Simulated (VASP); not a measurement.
# Al3BiO3 in VASP: further runs, part 2 of 2

VASP 6.6.1.

### 3 Single point, PBE

This run uses another cell than the first one, of 15.64 Å³/atom.

The input, INCAR:

```
SYSTEM = Al3BiO3
PREC = Accurate
ENCUT = 600
EDIFF = 1E-6
ISMEAR = 0
SIGMA = 0.15
LREAL = .FALSE.
LASPH = .TRUE.
NELM = 120
ALGO = Normal
ISIF = 2
LWAVE = .FALSE.
LCHARG = .TRUE.
GGA = PE
LELF = .TRUE.
LVHAR = .TRUE.
NBANDS = 30
GGA_COMPAT = .FALSE.
```

The input, KPOINTS:

```
regular mesh
0
G
  3 3 2
  0 0 0
```

The input, POSCAR:

```
Al3BiO3
1.0
    5.7381460886     -0.0000000035      0.0000000000
   -2.8690730413      4.9693802851      0.0000000000
    0.0000000000      0.0000000000      3.8402026583
Al Bi O
3 1 3
Direct
    0.5000000000      0.0000000000      0.0000000000
    0.0000000000      0.5000000000      0.0000000000
    0.5000000000      0.5000000000      0.0000000000
    0.0000000000      0.0000000000      0.0000000000
    0.3333333333      0.6666666667      0.5000000000
    0.6666666667      0.3333333333      0.5000000000
    0.0000000000      0.0000000000      0.5000000000
```

Potentials or basis: VASP PAW PBE potentials, release 64 (Al, Bi_d, O).

Started as:

```
> cat potpaw_PBE.64/Al/POTCAR potpaw_PBE.64/Bi_d/POTCAR potpaw_PBE.64/O/POTCAR > POTCAR
> mpirun -np 1 vasp_std > vasp.out
```

OUTCAR:

```text
SYSTEM = Al3BiO3
   PREC = Accurate
   ENCUT = 600
   EDIFF = 1E-6
   ISMEAR = 0
   LREAL = .FALSE.
   LASPH = .TRUE.
   NELM = 120
   ISIF = 2
   GGA = PE

 ion  position               nearest neighbor table
   1  0.500  0.000  0.000-   5 2.54   6 2.54   5 2.54   6 2.54   2 2.87   2 2.87   4 2.87   4 2.87
                             3 2.87   3 2.87
   2  0.000  0.500  0.000-   5 2.54   6 2.54   5 2.54   6 2.54   1 2.87   1 2.87   3 2.87   3 2.87
                             4 2.87   4 2.87
   3  0.500  0.500  0.000-   5 2.54   6 2.54   5 2.54   6 2.54   4 2.87   4 2.87   2 2.87   2 2.87
                             1 2.87   1 2.87
   4  0.000  0.000  0.000-   7 1.92   7 1.92   3 2.87   3 2.87   1 2.87   1 2.87   2 2.87   2 2.87

   5  0.333  0.667  0.500-   2 2.54   2 2.54   1 2.54   1 2.54   3 2.54   3 2.54
   6  0.667  0.333  0.500-   2 2.54   2 2.54   1 2.54   1 2.54   3 2.54   3 2.54
   7  0.000  0.000  0.500-   4 1.92   4 1.92

  LATTYP: Found a hexagonal cell.
 ALAT       =     5.7381460886
 C/A-ratio  =     0.6692410055

  Lattice vectors:

 A1 = (   5.7381460886,  -0.0000000035,   0.0000000000)
 A2 = (  -2.8690730413,   4.9693802851,   0.0000000000)
 A3 = (   0.0000000000,   0.0000000000,   3.8402026583)

Analysis of symmetry for initial positions (statically):
=====================================================================
 Subroutine PRICEL returns:
 Original cell was already a primitive cell.

 Routine SETGRP: Setting up the symmetry group for a
 hexagonal supercell.

 Subroutine GETGRP returns: Found 24 space group operations
 (whereof 24 operations were pure point group operations)
 out of a pool of 24 trial point group operations.

The static configuration has the point symmetry D_6h.

Analysis of symmetry for dynamics (positions and initial velocities):
=====================================================================
 Subroutine PRICEL returns:
 Original cell was already a primitive cell.

 Routine SETGRP: Setting up the symmetry group for a
 hexagonal supercell.

 Subroutine GETGRP returns: Found 24 space group operations
 (whereof 24 operations were pure point group operations)
 out of a pool of 24 trial point group operations.

The dynamic configuration has the point symmetry D_6h.

 Subroutine INISYM returns: Found 24 space group operations
 (whereof 24 operations are pure point group operations),
 and found     1 'primitive' translations

----------------------------------------------------------------------------------------

                                     Primitive cell

  volume of cell :     109.5035

  direct lattice vectors                    reciprocal lattice vectors
     5.738146089 -0.000000003  0.000000000     0.174272315  0.100616168  0.000000000
    -2.869073041  4.969380285  0.000000000     0.000000000  0.201232335  0.000000000
     0.000000000  0.000000000  3.840202658     0.000000000  0.000000000  0.260402924

  length of vectors
     5.738146089  5.738146089  3.840202658     0.201232335  0.201232335  0.260402924

  position of ions in fractional coordinates (direct lattice)
     0.500000000  1.000000000  0.000000000
     1.000000000  0.500000000  0.000000000
     0.500000000  0.500000000  0.000000000
     0.000000000  0.000000000  0.000000000
     0.333333333  0.666666667  0.500000000
[... 43 lines left out ...]
  0.333333  0.333333  0.000000      2.000000
  0.000000  0.000000  0.500000      1.000000
  0.333333 -0.000000  0.500000      6.000000
  0.333333  0.333333  0.500000      2.000000
   k-points           NKPTS =      6   k-points in BZ     NKDIM =      6   number of bands    NBANDS=     30
   number of dos      NEDOS =    301   number of ions     NIONS =      7
   total plane-waves  NPLWV =  73728
   dimension x,y,z NGX =    48 NGY =   48 NGZ =   32
   dimension x,y,z NGXF=    96 NGYF=   96 NGZF=   64
   ions per type =               3   1   3
   NGX,Y,Z   is equivalent  to a cutoff of  13.91, 13.91, 13.85 a.u.
   NGXF,Y,Z  is equivalent  to a cutoff of  27.81, 27.81, 27.71 a.u.
 SYSTEM =  Al3BiO3
   PREC   = accura    normal or accurate (medium, high low for compatibility)
   ISTART =      0    job   : 0-new  1-cont  2-samecut
   ICHARG =      2    charge: 1-file 2-atom 10-const
   ISPIN  =      1    spin polarized calculation?
   LNONCOLLINEAR =      F non collinear calculations
   LSORBIT =      F    spin-orbit coupling
   LASPH  =      T    aspherical Exc in radial PAW
   ENCUT  =  600.0 eV  44.10 Ry    6.64 a.u.  11.46 11.46  7.67*2*pi/ulx,y,z
   NELM   =    120;   NELMIN=  2; NELMDL= -5     # of ELM steps
   EDIFF  = 0.1E-05   stopping-criterion for ELM
   LREAL  =      F    real-space projection
   EDIFFG = 0.1E-04   stopping-criterion for IOM
   NSW    =      0    number of steps for IOM
   IBRION =     -1    ionic relax: 0-MD 1-quasi-New 2-CG
   NFREE  =      0    steps in history (QN), initial steepest desc. (CG)
   ISIF   =      2    stress and relaxation
   ISYM   =      2    0-nonsym 1-usesym 2-fastsym
   POTIM  = 0.5000    time-step for ionic-motion
   TEBEG  =    0.0;   TEEND  =   0.0 temperature during run
   PSTRESS=    0.0 pullay stress
   NELECT =      42.0000    total number of electrons
   NUPDOWN=      -1.0000    fix difference up-down
   EMIN   =  10.00;   EMAX   =-10.00  energy-range for DOS
   EFERMI =   0.00;   METHOD = LEGACY
   ISMEAR =     0;   SIGMA  =   0.15  broadening in eV -4-tet -1-fermi 0-gaus
   EFERMI_NEDOS =   21; number of points for ismear=-14 and -15
   IALGO  =     38    algorithm
   IMIX   =      4    mixing-type and parameters
     AMIX     =   0.40;   BMIX     =  1.00
     AMIX_MAG =   1.60;   BMIX_MAG =  1.00
  volume/ion in A,a.u.               =      15.64       105.57
  Fermi-wavevector in a.u.,A,eV,Ry     =   1.189457  2.247747 19.249618  1.414807
  Thomas-Fermi vector in A             =   2.325563
   LORBIT       =      0    0 simple, 1 ext, 2 COOP (PROOUT), +10 PAW based schemes
   GGA     = PE    functional components
   LHFCALC =     F    Hartree Fock is set to
   AEXX    =    0.0000 exact exchange contribution
   IVDW    =     0    specifies the selected vdW correction
   LEPSILON=     F    determine dielectric tensor
   LRPA    =     F    only Hartree local field effects (RPA)
 non-spin polarized calculation
 Gauss-broadening in eV      SIGMA  =   0.15
  energy-cutoff  :      600.00
  volume of cell :      109.50
 maximum number of plane-waves:      3668
 NGX is ok and might be reduce to    48

 number of electron      41.9999998 magnetization

 Free energy of the ion-electron system (eV)
  ---------------------------------------------------
  ext. energy  EPLUGINS =         0.00000000
  ---------------------------------------------------
  free energy    TOTEN  =       -32.08411970 eV

  energy without entropy =      -32.03728672  energy(sigma->0) =      -32.06070321

 E-fermi :   6.5688     XC(G=0): -10.1132

 val. band max:        6.5443313185   @ k =   0.3333  -0.0000   0.5000
 cond. band min:       6.6966601348   @ k =   0.3333  -0.0000   0.5000
 fundamental gap:      0.1523288162
 Fermi energy:         6.5688451470

 k-point     1 :       0.0000    0.0000    0.0000
  band No.  band energies     occupation
      1     -18.4190      2.00000
      2     -17.0324      2.00000
      3     -17.0324      2.00000
      4     -16.9596      2.00000
      5     -16.9596      2.00000
      6     -12.3845      2.00000
[... 187 lines left out ...]
     29      10.8376      0.00000
     30      11.5692      0.00000

------------------------ aborting loop because EDIFF is reached ----------------------------------------

  FORCE on cell =-STRESS in cart. coord.  units (eV):
  Direction    XX          YY          ZZ          XY          YZ          ZX
  --------------------------------------------------------------------------------------
  -------------------------------------------------------------------------------------
  Total       -0.0194414     -0.0194414      0.1552637      0.0000000      0.0000000      0.0000000
  in kB       -0.2844529     -0.2844529      2.2717088      0.0000000      0.0000000      0.0000000
  external PRESSURE =       0.5676010 kB  Pullay stress =       0.0000000 kB

 VOLUME and BASIS-vectors are now :
 -----------------------------------------------------------------------------
  energy-cutoff  :      600.00
  volume of cell :      109.50
      direct lattice vectors                 reciprocal lattice vectors
     5.738146089 -0.000000003  0.000000000     0.174272315  0.100616168  0.000000000
    -2.869073041  4.969380285  0.000000000     0.000000000  0.201232335  0.000000000
     0.000000000  0.000000000  3.840202658     0.000000000  0.000000000  0.260402924

 POSITION                                       TOTAL-FORCE (eV/Angst)
 -----------------------------------------------------------------------------------
      2.86907     -0.00000      0.00000         0.000000     -0.000000      0.000000
     -1.43454      2.48469      0.00000         0.000000     -0.000000      0.000000
      1.43454      2.48469      0.00000         0.000000     -0.000000      0.000000
      0.00000      0.00000      0.00000         0.000000     -0.000000      0.000000
      0.00000      3.31292      1.92010        -0.000000     -0.000000     -0.000000
      2.86907      1.65646      1.92010         0.000000      0.000000      0.000000
      0.00000      0.00000      1.92010         0.000000     -0.000000      0.000000
 -----------------------------------------------------------------------------------
    total drift:                                0.000000      0.000000     -0.000000

  FREE ENERGIE OF THE ION-ELECTRON SYSTEM (eV)
  ---------------------------------------------------
  free  energy   TOTEN  =       -32.0841197004 eV

  energy  without entropy=      -32.0372867212  energy(sigma->0) =      -32.06070321
```

Wall time 40 s (1 thread of Intel Xeon 8481C, shared host); peak memory 0.25 GiB.

Results:

```yaml
Free_energy: -32.0841 eV
Pressure: 0.1 GPa
Band_gap_on_the_k_mesh: zero (bands 21 and 22 overlap by 2.39 eV)
```

Caveat: the k points lie up to 0.82 Å⁻¹ apart, too coarse for converged energies and pressures of a metal; spin-orbit coupling is left out, which moves the levels of the heavy elements.

### 4 Single point, PBE

This run uses another cell than the first one, of 23.88 Å³/atom.

The input, INCAR:

```
PREC = Accurate ; ENCUT = 600
EDIFF = 1E-6 ; ISMEAR = 0
SIGMA = 0.15 ; LREAL = F
LASPH = T ; NELM = 120
ALGO = Normal ; ISIF = 2
LWAVE = F ; LCHARG = F
GGA = PE ; NBANDS = 30
GGA_COMPAT = F
```

The input, KPOINTS:

```
Automatic mesh
0
Gamma
  3 3 2
```

The input, POSCAR:

```
Al3BiO3
1.0
    5.8571171871      0.0000000000      0.0000000000
   -2.9285585935      5.0724122770      0.0000000000
    0.0000000000      0.0000000000      5.6263625452
Al Bi O
3 1 3
Direct
    0.3333333333      0.6666666667      0.9987469927
    0.6666666667      0.3333333333      0.0012530073
    0.0000000000      0.0000000000      0.0000000000
    0.0000000000      0.0000000000      0.5000000000
    0.5000000000      0.0000000000      0.0000000000
    0.0000000000      0.5000000000      0.0000000000
    0.5000000000      0.5000000000      0.0000000000
```

Started as:

```
> cat potpaw_PBE.64/Al/POTCAR potpaw_PBE.64/Bi_d/POTCAR potpaw_PBE.64/O/POTCAR > POTCAR
> mpirun -np 1 vasp_std > vasp.out
```

Run time: 41 s. Hardware: 1 thread of Intel Xeon 8481C, shared host; peak memory 0.33 GiB.

It converged, with:

```
Free energy            : -40.0793 eV
Pressure               : 0.5 GPa
Largest force          : 0.011 eV/Å
Band gap on the k mesh : zero (bands 21 and 22 overlap by 0.99 eV)
```

Forces in eV/Å, atoms in the order of the input:
```
Al   0.000  0.000  0.011
Al   0.000  0.000 -0.011
Al   0.000  0.000  0.000
Bi   0.000  0.000  0.000
O    0.000  0.000  0.000
O    0.000  0.000  0.000
O    0.000  0.000  0.000
```

Stress tensor (GPa, compression positive):
```
0.74 0.00 0.00
0.00 0.74 0.00
0.00 0.00 0.01
```

Levels at points of the mesh, in eV from the Fermi level:
```
           k point  band 16  band 17  band 18  band 19  band 20  band 21  band 22  band 23  band 24  band 25
(0.00, 0.00, 0.00)    -4.00    -4.00    -3.21    -2.55    -1.97     0.16     0.16     1.06     3.57     4.67
(0.00, 0.00, 0.50)    -4.91    -4.02    -4.02    -3.21     0.04     0.04     2.26     2.87     3.03     3.13
```

Caveat: the k points lie up to 0.56 Å⁻¹ apart, too coarse for converged energies and pressures of a metal; spin-orbit coupling is left out, which moves the levels of the heavy elements.

### 5 The runs side by side

| cell | gap on the mesh (eV) | pressure (GPa) | largest force (eV/Å) |
| --- | --- | --- | --- |
| a = 4.568, b = 4.568, c = 10.731 Å, angles 90.0, 90.0, 120.0°, 7 atoms, atomic positions A | none | 0.1 | 0.03 |
| a = 5.738, b = 5.738, c = 3.840 Å, angles 90.0, 90.0, 120.0°, 7 atoms, atomic positions B | none | 0.1 | - |
| a = 5.857, b = 5.857, c = 5.626 Å, angles 90.0, 90.0, 120.0°, 7 atoms, atomic positions C | none | 0.5 | 0.01 |

Alike in all rows: task single point; level PBE; potentials or basis VASP PAW PBE potentials, release 64 (Al, Bi_d, O); no spin polarisation; k mesh 3 × 3 × 2; cutoff (eV) 600; smearing gaussian 0.15 eV.

Caveats: all runs use coarse meshes; spin-orbit coupling is left out, which moves the levels of the heavy elements.

Total energies depend on the potentials used, so only differences within one code and one set of settings carry meaning.

The gap in the log of VASP goes by the Fermi energy; the results here count the filled bands.